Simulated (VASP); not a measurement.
A run of VASP 6.6.1:

INCAR

```
SYSTEM = Mg
PREC = Accurate ; ENCUT = 520
EDIFF = 1E-7 ; ISMEAR = -1
SIGMA = 0.05 ; LREAL = .FALSE.
LASPH = .TRUE. ; NELM = 120
ALGO = Normal ; ISIF = 2
LWAVE = .FALSE. ; LCHARG = .FALSE.
GGA = PS ; IBRION = 2
NSW = 80 ; EDIFFG = -0.01
GGA_COMPAT = .FALSE. ; NELMIN = 4
```

The input KPOINTS:

```
Automatic mesh
0
G
  12 12 7
  0 0 0
```

POSCAR

```
Mg
1.0
    3.2093000000      0.0000000000      0.0000000000
   -1.6046500000      2.7793353284      0.0000000000
    0.0000000000      0.0000000000      5.2103000000
Mg
2
Direct
    0.3333333333      0.6666666667      0.2500000000
    0.6666666667      0.3333333333      0.7500000000
```

Potentials or basis: VASP PAW PBE potentials, release 64 (Mg).

Run with:

```console
$ cat potpaw_PBE.64/Mg/POTCAR > POTCAR
$ mpirun -np 1 vasp_std > vasp.out
```

Hardware: 1 thread of Intel Xeon 8481C (shared host).

Question: How long does it take, and how much memory?

Answer: Run time: 11 s on 1 thread of Intel Xeon 8481C, on a shared host, peak memory 0.16 GiB. Counts: scf iterations 11, k points 76, ion steps 1.
